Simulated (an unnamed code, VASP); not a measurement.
# One calculation of PF2, two programs

```
P F
1.0
     0.00000    3.19235    3.19235
     3.19235    0.00000    3.19235
     3.19235    3.19235    0.00000
P F
2 4
Cartesian
  3.1924 3.1924 3.1924
  4.7885 4.7885 4.7885
  0.7981 0.7981 0.7981
  0.7981 2.3943 2.3943
  2.3943 2.3943 0.7981
  2.3943 0.7981 2.3943
```

Change from the starting cell: species swapped into the YbNi2 type (Fd-3m, No. 227).

Alike in both runs: functional PBE; dispersion D3(BJ); k mesh 6 × 6 × 6; occupations gaussian, width 0.1 eV; collinear spin.

The unnamed code relaxed the structure, and its values are those at the end. VASP's run is a single point on that final structure, the one shown.

```csv
,VASP,unnamed code
version,VASP 6.6.1,unnamed code
potentials or method,"VASP PAW PBE potentials, release 64 (P, F)","scalar-relativistic, plane waves, PAW"
plane-wave cutoff (eV),520,420
valence electrons in the cell,38,38
```

```csv
,VASP,unnamed code,unnamed code less VASP
gap on the k mesh at the Fermi level (eV),none,none,-
pressure (GPa),-0.4,-0.1,+0.33
net moment per atom (μB),0.17,0.16,-0.002
size of the moment on the site where the two differ most (μB),0.24,0.25,+0.013
```

Site moments also hang on the region over which each program counts them. A gap of «none» marks a metal or a gap that the smearing closes.

Cost of the runs:

|  | unnamed code | VASP |
| --- | --- | --- |
| wall time | 11 s | not given |
| run on | 1 thread | 1 core |
| processor | Intel Xeon at 2.7 GHz | Intel Xeon 6975P-C (Granite Rapids) |
| launch command | `dft run input.yaml --threads 1 --pin off --max-ram 2560MiB --backend cpu --events-out ev --progress --plain --runs-dir out` | `mpirun -np 1 vasp_std > vasp.out` |

Each run was timed once on a shared host, so it is rough. The unnamed code's time covers its whole relaxation, of 2 steps. The unnamed code was a development build. These times show the scale of the cost.
